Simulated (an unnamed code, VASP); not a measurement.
**PtSe2 in VASP and in the unnamed code**

```xyz
6
Lattice="0.0000 4.1217 4.1217 4.1217 0.0000 4.1217 4.1217 4.1217 0.0000" Properties=species:S:1:pos:R:3 pbc="T T T"
Pt    0.0000    0.0000    0.0000
Pt    2.0609    2.0609    2.0609
Se    5.1522    5.1522    5.1522
Se    5.1522    3.0913    3.0913
Se    3.0913    3.0913    5.1522
Se    3.0913    5.1522    3.0913
```

Alike in both runs: task relaxation of cell and atoms; functional PBE; k mesh 4 × 4 × 4; occupations gaussian, width 0.1 eV; no spin polarisation.

|  | VASP | unnamed code |
| --- | --- | --- |
| version | VASP 6.6.1 | unnamed code |
| potentials or method | VASP PAW PBE potentials, release 64 (Pt, Se), cutoff 600 eV | scalar-relativistic, plane waves, PAW |
| valence electrons in the cell | 44 | 100 |

|  | VASP | unnamed code | unnamed code less VASP |
| --- | --- | --- | --- |
| gap on the k mesh at the Fermi level, each at its own relaxed structure (eV) | none | none | - |
| relaxed volume (Å³/atom) | 19.56 | 19.58 | +0.019 |
| relaxed cell length with the largest relative difference (Å) | 5.496 | 5.498 | +0.0018 |

A gap of «none» marks a metal or a gap that the smearing closes. VASP's potentials hold 44 valence electrons a cell and the unnamed code's 100, so a difference there can come from the potentials and not from the codes.

Neither program's run includes spin-orbit coupling. Noted on VASP's run: the volume moved by over 15 %.

Time and hardware:

- unnamed code: 22 s of wall time on 1 thread of an Arm Neoverse V1, started by `dft run input.yaml --threads 1 --pin off --max-ram 2560MiB --backend cpu --events-out ev --progress --plain --runs-dir out`.

Each time is that of a single run on a host shared with other jobs, which can slow it. The unnamed code's time covers its whole relaxation, of 5 steps. The unnamed code was a development build.
